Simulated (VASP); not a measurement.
# Eu (Im-3m) in VASP: relaxation of cell and atoms with PBE

Aim: the relaxation of cell and atoms of Eu with PBE.

All numbers are computed with VASP 6.6.1; they aren't measurements. Logs are shortened: lines on timing, memory, paths and dates and some standing lists are left out, and cuts for length are marked.

## (1) The cell of the first run

The structure is cubic, space group Im-3m (No. 229). Conventional cell: a = 4.388 Å, b = 4.388 Å, c = 4.388 Å, α = 90.00°, β = 90.00°, γ = 90.00°. Within 5.0 Å of Eu (site symmetry m-3m) lie 14 Eu at 3.80 to 4.39 Å.

## (2) Relaxation of cell and atoms, PBE, collinear spin, ferromagnetic start

File INCAR:

```
SYSTEM = Eu
ALGO = Normal ; EDIFF = 1E-6
EDIFFG = -0.005 ; ENCUT = 600
GGA = PE ; IBRION = 2
ISIF = 3 ; ISMEAR = -1
ISPIN = 2 ; LASPH = .TRUE.
LCHARG = .FALSE. ; LMAXMIX = 6
LORBIT = 11 ; LREAL = .FALSE.
LWAVE = .FALSE. ; MAGMOM = 7
NELM = 150 ; NSW = 60
PREC = Accurate ; SIGMA = 0.05
```

File KPOINTS:

```
k-points
0
G
  14 14 14
  0 0 0
```

File POSCAR:

```
Eu
1.0
   -2.1939572467      2.1939572467      2.1939572467
    2.1939572467     -2.1939572467      2.1939572467
    2.1939572467      2.1939572467     -2.1939572467
Eu
1
Direct
    0.0000000000      0.0000000000      0.0000000000
```

Potentials or basis: VASP PAW PBE potentials, release 64 (Eu).

Launch:

```sh
> cat potpaw_PBE.64/Eu/POTCAR > POTCAR
> mpirun -np 1 vasp_std > vasp.out
```

OUTCAR:

```text
SYSTEM = Eu
   EDIFF = 1E-6
   EDIFFG = -0.005
   ENCUT = 600
   GGA = PE
   IBRION = 2
   ISIF = 3
   ISMEAR = -1
   ISPIN = 2
   LASPH = .TRUE.
   LORBIT = 11
   LREAL = .FALSE.
   NELM = 150
   NSW = 60
   PREC = Accurate

 ion  position               nearest neighbor table
   1  0.000  0.000  0.000-

  LATTYP: Found a body centered cubic cell.
 ALAT       =     4.3879144934

  Lattice vectors:

 A1 = (  -2.1939572467,   2.1939572467,   2.1939572467)
 A2 = (   2.1939572467,  -2.1939572467,   2.1939572467)
 A3 = (   2.1939572467,   2.1939572467,  -2.1939572467)

Analysis of symmetry for initial positions (statically):
=====================================================================
 Subroutine PRICEL returns:
 Original cell was already a primitive cell.

 Routine SETGRP: Setting up the symmetry group for a
 body centered cubic supercell.

 Subroutine GETGRP returns: Found 48 space group operations
 (whereof 48 operations were pure point group operations)
 out of a pool of 48 trial point group operations.

The static configuration has the point symmetry O_h .

Analysis of symmetry for dynamics (positions and initial velocities):
=====================================================================
 Subroutine PRICEL returns:
 Original cell was already a primitive cell.

 Routine SETGRP: Setting up the symmetry group for a
 body centered cubic supercell.

 Subroutine GETGRP returns: Found 48 space group operations
 (whereof 48 operations were pure point group operations)
 out of a pool of 48 trial point group operations.

The dynamic configuration has the point symmetry O_h .

Analysis of structural, dynamic, and magnetic symmetry:
=====================================================================
 Subroutine PRICEL returns:
 Original cell was already a primitive cell.

 Routine SETGRP: Setting up the symmetry group for a
 body centered cubic supercell.

 Subroutine GETGRP returns: Found 48 space group operations
 (whereof 48 operations were pure point group operations)
 out of a pool of 48 trial point group operations.

The overall configuration has the point symmetry O_h .

 Subroutine INISYM returns: Found 48 space group operations
 (whereof 48 operations are pure point group operations),
 and found     1 'primitive' translations

----------------------------------------------------------------------------------------

                                     Primitive cell

  volume of cell :      42.2420

  direct lattice vectors                    reciprocal lattice vectors
    -2.193957247  2.193957247  2.193957247     0.000000000  0.227898698  0.227898698
     2.193957247 -2.193957247  2.193957247     0.227898698  0.000000000  0.227898698
     2.193957247  2.193957247 -2.193957247     0.227898698  0.227898698  0.000000000

  length of vectors
     3.800045421  3.800045421  3.800045421     0.322297430  0.322297430  0.322297430

  position of ions in fractional coordinates (direct lattice)
     0.000000000  0.000000000  0.000000000

  ion indices of the primitive-cell ions
   primitive index   ion index
                 1           1

----------------------------------------------------------------------------------------

 KPOINTS: k-points

Automatic generation of k-mesh.
 Grid dimensions read from file:
 generate k-points for:   14   14   14

 Generating k-lattice:

  Cartesian coordinates                     Fractional coordinates (reciprocal lattice)
     0.000000000  0.016278478  0.016278478     0.071428571  0.000000000  0.000000000
     0.016278478  0.000000000  0.016278478     0.000000000  0.071428571  0.000000000
     0.016278478  0.016278478  0.000000000     0.000000000  0.000000000  0.071428571

  Length of vectors
     0.023021245  0.023021245  0.023021245

  Shift w.r.t. Gamma in fractional coordinates (k-lattice)
     0.000000000  0.000000000  0.000000000

 Subroutine IBZKPT returns following result:
 ===========================================

 Found    104 irreducible k-points:

 Following reciprocal coordinates:
            Coordinates               Weight
  0.000000  0.000000  0.000000      1.000000
  0.071429  0.000000  0.000000     12.000000
  0.142857  0.000000  0.000000     12.000000
  0.214286  0.000000  0.000000     12.000000
  0.285714  0.000000  0.000000     12.000000
  0.357143  0.000000  0.000000     12.000000
[... 16 lines left out ...]
  0.285714  0.285714  0.000000     24.000000
  0.357143  0.285714  0.000000     24.000000
 [... further k-points ...]
   k-points           NKPTS =    104   k-points in BZ     NKDIM =    104   number of bands    NBANDS=     16
   number of dos      NEDOS =    301   number of ions     NIONS =      1
   total plane-waves  NPLWV =  27000
   dimension x,y,z NGX =    30 NGY =   30 NGZ =   30
   dimension x,y,z NGXF=    60 NGYF=   60 NGZF=   60
   ions per type =               1
   NGX,Y,Z   is equivalent  to a cutoff of  13.12, 13.12, 13.12 a.u.
   NGXF,Y,Z  is equivalent  to a cutoff of  26.25, 26.25, 26.25 a.u.
 SYSTEM =  Eu
   PREC   = accura    normal or accurate (medium, high low for compatibility)
   ISTART =      0    job   : 0-new  1-cont  2-samecut
   ICHARG =      2    charge: 1-file 2-atom 10-const
   ISPIN  =      2    spin polarized calculation?
   LNONCOLLINEAR =      F non collinear calculations
   LSORBIT =      F    spin-orbit coupling
   LASPH  =      T    aspherical Exc in radial PAW
   ENCUT  =  600.0 eV  44.10 Ry    6.64 a.u.   7.59  7.59  7.59*2*pi/ulx,y,z
   NELM   =    150;   NELMIN=  2; NELMDL= -5     # of ELM steps
   EDIFF  = 0.1E-05   stopping-criterion for ELM
   LREAL  =      F    real-space projection
   EDIFFG = -.5E-02   stopping-criterion for IOM
   NSW    =     60    number of steps for IOM
   IBRION =      2    ionic relax: 0-MD 1-quasi-New 2-CG
   NFREE  =      1    steps in history (QN), initial steepest desc. (CG)
   ISIF   =      3    stress and relaxation
   ISYM   =      2    0-nonsym 1-usesym 2-fastsym
   POTIM  = 0.5000    time-step for ionic-motion
   TEBEG  =    0.0;   TEEND  =   0.0 temperature during run
   PSTRESS=    0.0 pullay stress
   NELECT =      17.0000    total number of electrons
   NUPDOWN=      -1.0000    fix difference up-down
   EMIN   =  10.00;   EMAX   =-10.00  energy-range for DOS
   EFERMI =   0.00;   METHOD = LEGACY
   ISMEAR =    -1;   SIGMA  =   0.05  broadening in eV -4-tet -1-fermi 0-gaus
   EFERMI_NEDOS =   21; number of points for ismear=-14 and -15
   IALGO  =     38    algorithm
   IMIX   =      4    mixing-type and parameters
     AMIX     =   0.40;   BMIX     =  1.00
     AMIX_MAG =   1.60;   BMIX_MAG =  1.00
  volume/ion in A,a.u.               =      42.24       285.06
  Fermi-wavevector in a.u.,A,eV,Ry     =   1.208675  2.284065 19.876697  1.460896
  Thomas-Fermi vector in A             =   2.344276
   LORBIT       =     11    0 simple, 1 ext, 2 COOP (PROOUT), +10 PAW based schemes
   GGA     = PE    functional components
   LHFCALC =     F    Hartree Fock is set to
   AEXX    =    0.0000 exact exchange contribution
   IVDW    =     0    specifies the selected vdW correction
   LEPSILON=     F    determine dielectric tensor
   LRPA    =     F    only Hartree local field effects (RPA)
 conjugate gradient relaxation of ions
 spin polarized calculation
  energy-cutoff  :      600.00
  volume of cell :       42.24
 maximum number of plane-waves:      1441
   NGX = 15   NGY = 15   NGZ = 15

--------------------------------------- Ionic step        1  -------------------------------------------

 number of electron      17.0000004 magnetization       7.2583838

 Free energy of the ion-electron system (eV)
  ---------------------------------------------------
  ext. energy  EPLUGINS =         0.00000000
  ---------------------------------------------------
  free energy    TOTEN  =       -11.44506058 eV

  energy without entropy =      -11.43215958  energy(sigma->0) =      -11.43861008

------------------------ aborting loop because EDIFF is reached ----------------------------------------

  FORCE on cell =-STRESS in cart. coord.  units (eV):
  Direction    XX          YY          ZZ          XY          YZ          ZX
  --------------------------------------------------------------------------------------
  -------------------------------------------------------------------------------------
  Total       -0.0633613     -0.0633613     -0.0633613      0.0000000     -0.0000000     -0.0000000
  in kB       -2.4032018     -2.4032018     -2.4032018      0.0000000     -0.0000000     -0.0000000
  external PRESSURE =      -2.4032018 kB  Pullay stress =       0.0000000 kB
[... 86 lines left out ...]
  FREE ENERGIE OF THE ION-ELECTRON SYSTEM (eV)
  ---------------------------------------------------
  free  energy   TOTEN  =       -11.4454945282 eV

  energy  without entropy=      -11.4327139814  energy(sigma->0) =      -11.43910425

[... ionic steps 4 to 25 ...]

--------------------------------------- Ionic step       26  -------------------------------------------

 number of electron      17.0000005 magnetization       7.2486093

------------------------ aborting loop because EDIFF is reached ----------------------------------------

  FORCE on cell =-STRESS in cart. coord.  units (eV):
  Direction    XX          YY          ZZ          XY          YZ          ZX
  --------------------------------------------------------------------------------------
  -------------------------------------------------------------------------------------
  Total       -0.0512040     -0.0512040     -0.0512040      0.0000000      0.0000000     -0.0000000
  in kB       -1.9776247     -1.9776247     -1.9776247      0.0000000      0.0000000     -0.0000000
  external PRESSURE =      -1.9776247 kB  Pullay stress =       0.0000000 kB
[... 55 lines left out ...]
  energy  without entropy=      -11.4328297374  energy(sigma->0) =      -11.43917934

--------------------------------------- Ionic step       28  -------------------------------------------

 number of electron      17.0000005 magnetization       7.2482202

 Free energy of the ion-electron system (eV)
  ---------------------------------------------------
  ext. energy  EPLUGINS =         0.00000000
  ---------------------------------------------------
  free energy    TOTEN  =       -11.44552786 eV

  energy without entropy =      -11.43283896  energy(sigma->0) =      -11.43918341

 E-fermi :   2.1647     XC(G=0):  -8.8873

 val. band max:        2.1566297157   @ k =   0.5000   0.5000   0.2857
 cond. band min:       2.1694750896   @ k =  -0.4286   0.5000   0.2857
 fundamental gap:      0.0128453738
 Fermi energy:         2.1646533498

 spin component 1

 k-point     1 :       0.0000    0.0000    0.0000
  band No.  band energies     occupation
      1     -39.4691      1.00000
      2     -18.0121      1.00000
      3     -18.0121      1.00000
      4     -18.0121      1.00000
      5      -2.2251      1.00000
      6       1.6319      0.99998
[... 8 lines left out ...]
     15       3.9953      0.00000
     16       5.7438      0.00000
[... 420 lines left out ...]
  band No.  band energies     occupation
      1     -39.4274      1.00000
      2     -18.3668      1.00000
      3     -18.2956      1.00000
      4     -18.0697      1.00000
      5       1.3929      1.00000
      6       1.6301      0.99998
[... 8 lines left out ...]
     15       5.9190      0.00000
     16       6.2441      0.00000

 [... further k-points ...]

 spin component 2

 k-point     1 :       0.0000    0.0000    0.0000
  band No.  band energies     occupation
      1     -36.3506      1.00000
      2     -15.6911      1.00000
      3     -15.6911      1.00000
      4     -15.6911      1.00000
      5      -1.4804      1.00000
      6       4.9832      0.00000
[... 8 lines left out ...]
     15       6.7747      0.00000
     16       6.8436      0.00000
[... 420 lines left out ...]
  band No.  band energies     occupation
      1     -36.2963      1.00000
      2     -16.1361      1.00000
      3     -16.0466      1.00000
      4     -15.7634      1.00000
      5       2.3995      0.00904
      6       3.0823      0.00000
[... 8 lines left out ...]
     15       7.3321      0.00000
     16       7.5475      0.00000

 [... further k-points ...]

------------------------ aborting loop because EDIFF is reached ----------------------------------------

  FORCE on cell =-STRESS in cart. coord.  units (eV):
  Direction    XX          YY          ZZ          XY          YZ          ZX
  --------------------------------------------------------------------------------------
  -------------------------------------------------------------------------------------
  Total       -0.0042644     -0.0042644     -0.0042644     -0.0000000     -0.0000000     -0.0000000
  in kB       -0.1647637     -0.1647637     -0.1647637     -0.0000000     -0.0000000     -0.0000000
  external PRESSURE =      -0.1647637 kB  Pullay stress =       0.0000000 kB
[... 16 lines left out ...]
  FREE ENERGIE OF THE ION-ELECTRON SYSTEM (eV)
  ---------------------------------------------------
  free  energy   TOTEN  =       -11.4455278589 eV

  energy  without entropy=      -11.4328389601  energy(sigma->0) =      -11.43918341

 reached required accuracy - stopping structural energy minimisation

 total charge

# of ion       s       p       d       f       tot
--------------------------------------------------
    1        2.086   5.709   0.299   6.639  14.734

 magnetization (x)

# of ion       s       p       d       f       tot
--------------------------------------------------
    1       -0.004  -0.095   0.124   6.637   6.663
```

Run time: 25 min. Hardware: 1 thread of Intel Xeon 6975P-C (Granite Rapids), shared host; peak memory 0.42 GiB.

What came out:

- Free energy: -11.4455 eV
- Relaxed volume: 41.47 Å³/atom
- Relaxed cell: a = 3.777 Å, b = 3.777 Å, c = 3.777 Å, α = 109.47°, β = 109.47°, γ = 109.47°
- Space group after relaxing (to 0.1 Å): Im-3m (No. 229)
- Energy gained by relaxing: 0.5 meV/atom
- Ionic steps: 28
- Pressure after relaxing: 0.0 GPa
- Net moment: 7.25 μB per cell
- Site moments: Eu +6.66 μB
- Valence electrons inside the program's atomic spheres: Eu 14.73

Step by step:
```csv
step,energy change (eV),largest force (eV/Å),pressure (GPa),volume (Å³)
1,0.0000,0.0000,-0.24,42.24
2,-0.0004,0.0000,-0.06,41.86
3,-0.0004,0.0000,-0.46,41.76
4,-0.0005,0.0000,0.11,41.58
5,-0.0005,0.0000,0.11,41.61
6,-0.0005,0.0000,-0.08,41.69
7,-0.0005,0.0000,-0.28,41.66
8,-0.0005,0.0000,-0.23,41.63
9,-0.0004,0.0000,0.52,41.25
10,-0.0005,0.0000,-0.07,41.43
11,-0.0005,0.0000,-0.15,41.41
12,-0.0004,0.0000,-0.37,41.33
13,-0.0004,0.0000,-0.27,41.29
14,-0.0004,0.0000,-0.04,41.27
15,-0.0004,0.0000,0.16,41.26
16,-0.0005,0.0000,0.02,41.54
17,-0.0005,0.0000,0.23,41.58
18,-0.0005,0.0000,-0.07,41.67
19,-0.0005,0.0000,-0.20,41.65
20,-0.0005,0.0000,-0.34,41.62
21,-0.0005,0.0000,-0.30,41.60
22,-0.0005,0.0000,0.05,41.44
23,-0.0005,0.0000,0.19,41.46
24,-0.0005,0.0000,-0.04,41.51
25,-0.0005,0.0000,-0.07,41.50
26,-0.0005,0.0000,-0.20,41.48
27,-0.0005,0.0000,-0.15,41.47
28,-0.0005,0.0000,-0.02,41.47
```

Final structure:
```xyz
1
Lattice="-2.1805 2.1805 2.1805 2.1805 -2.1805 2.1805 2.1805 2.1805 -2.1805" Properties=species:S:1:pos:R:3 pbc="T T T"
Eu    0.0000    0.0000    0.0000
```

Caveat: spin-orbit coupling is left out, which moves the levels of the heavy elements; semilocal functionals describe open f shells poorly, which spoils levels, moments and volumes. The state reached can hang on the start; a lower one may exist.
